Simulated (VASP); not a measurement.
The system is Zr3Sb4.

```
Zr Sb
1.0
     4.08347    0.00000    0.00000
     0.00000    4.08347    0.00000
     0.00000    0.00000   11.54979
Zr Sb
3 4
Direct
  0.00000 0.00000 0.75000
  0.50000 0.50000 0.50000
  0.00000 0.00000 0.25000
  0.50000 0.00000 0.62500
  0.00000 0.50000 0.37500
  0.50000 0.00000 0.12500
  0.00000 0.50000 0.87500
```

This cell differs from its parent crystal: atoms taken out.

| Property | Result |
| --- | --- |
| Program | VASP 6.6.1 |
| Task | relaxation of cell and atoms |
| Functional | PBE |
| Potentials or basis | VASP PAW PBE potentials, release 64 (Zr_sv, Sb_d_GW) |
| Cutoff | 500 eV |
| k mesh | 4 × 4 × 2 |
| Occupations | gaussian, width 0.1 eV |
| Spin | no spin polarisation |

At the start: pressure 31.6 GPa; volume 27.51 Å³/atom.

Question: How do energy, volume and symmetry change on relaxing?

Answer: Over 29 steps the energy falls by 920.6 meV/atom and the volume is 33.84 Å³/atom (+23.0 %); space group P-4m2 (No. 115, to 0.1 Å) before and after.

The path:
| step | energy change (eV) | largest force (eV/Å) | pressure (GPa) | volume (Å³) |
| --- | --- | --- | --- | --- |
| 1 | 0.0000 | 3.9297 | 31.59 | 192.59 |
| 2 | -1.4960 | 1.9168 | -8.17 | 386.83 |
| 3 | -5.9932 | 1.0471 | -0.87 | 272.36 |
| 4 | -6.0068 | 1.0547 | -0.28 | 268.96 |
| 5 | -6.0085 | 1.0583 | 0.04 | 267.26 |
| 6 | -6.1002 | 0.6407 | -0.02 | 268.26 |
| 7 | -6.1506 | 0.3366 | 0.00 | 269.60 |
| 8 | -6.1512 | 0.3677 | 0.01 | 269.76 |
| 9 | -6.1655 | 0.2349 | -0.08 | 270.07 |
| 10 | -6.1767 | 0.1550 | -0.23 | 270.60 |
| 11 | -6.1769 | 0.1648 | -0.24 | 270.67 |
| 12 | -6.1850 | 0.2876 | 0.22 | 267.15 |
| 13 | -6.1866 | 0.3775 | 0.54 | 264.72 |
| 14 | -6.1891 | 0.3887 | 0.57 | 264.35 |
| 15 | -6.1969 | 0.4165 | 0.62 | 263.24 |
| 16 | -6.2145 | 0.4551 | 0.72 | 261.01 |
| 17 | -6.2523 | 0.4635 | 0.91 | 256.51 |
| 18 | -6.3050 | 0.5460 | 1.22 | 247.39 |
| 19 | -6.2430 | 1.2709 | 1.77 | 228.70 |
| 20 | -6.3144 | 0.7255 | 1.31 | 242.27 |
| 21 | -6.3266 | 0.7317 | 1.13 | 241.77 |
| 22 | -6.3534 | 0.7427 | 0.58 | 240.20 |
| 23 | -6.3522 | 0.9597 | -0.49 | 236.84 |
| 24 | -6.3625 | 0.8108 | 0.08 | 238.73 |
| 25 | -6.3793 | 0.7239 | 0.01 | 238.66 |
| 26 | -6.4176 | 0.4688 | -0.18 | 238.45 |
| 27 | -6.4411 | 0.0961 | -0.47 | 238.01 |
| 28 | -6.4420 | 0.0909 | -0.44 | 238.08 |
| 29 | -6.4445 | 0.0392 | -0.14 | 236.85 |

Final structure:
```cif
data_structure
_symmetry_space_group_name_H-M 'P 1'
_symmetry_Int_Tables_number 1
_cell_length_a 4.0388
_cell_length_b 4.0388
_cell_length_c 14.5203
_cell_angle_alpha 90.000
_cell_angle_beta 90.000
_cell_angle_gamma 90.000
_cell_volume 236.85
loop_
_atom_site_label
_atom_site_type_symbol
_atom_site_fract_x
_atom_site_fract_y
_atom_site_fract_z
_atom_site_occupancy
Zr1 Zr 0.00000 0.00000 0.77676 1
Zr2 Zr 0.50000 0.50000 0.50000 1
Zr3 Zr 0.00000 0.00000 0.22324 1
Sb1 Sb 0.50000 0.00000 0.63531 1
Sb2 Sb 0.00000 0.50000 0.36469 1
Sb3 Sb 0.50000 0.00000 0.08971 1
Sb4 Sb 0.00000 0.50000 0.91029 1
```

Caveat: the k points lie up to 0.39 Å⁻¹ apart in the final cell; the cell differs from its parent crystal (atoms taken out); the volume moved by over 15 % at a fixed basis, so the end points are rough.

The PBE cell relaxation behind this (7 atoms in its input) took 55 min of wall time on one MPI rank of Intel Xeon 6975P-C (Granite Rapids). Launch command: `mpirun -np 1 vasp_std > vasp.out`. The host was shared, so the time is rough.
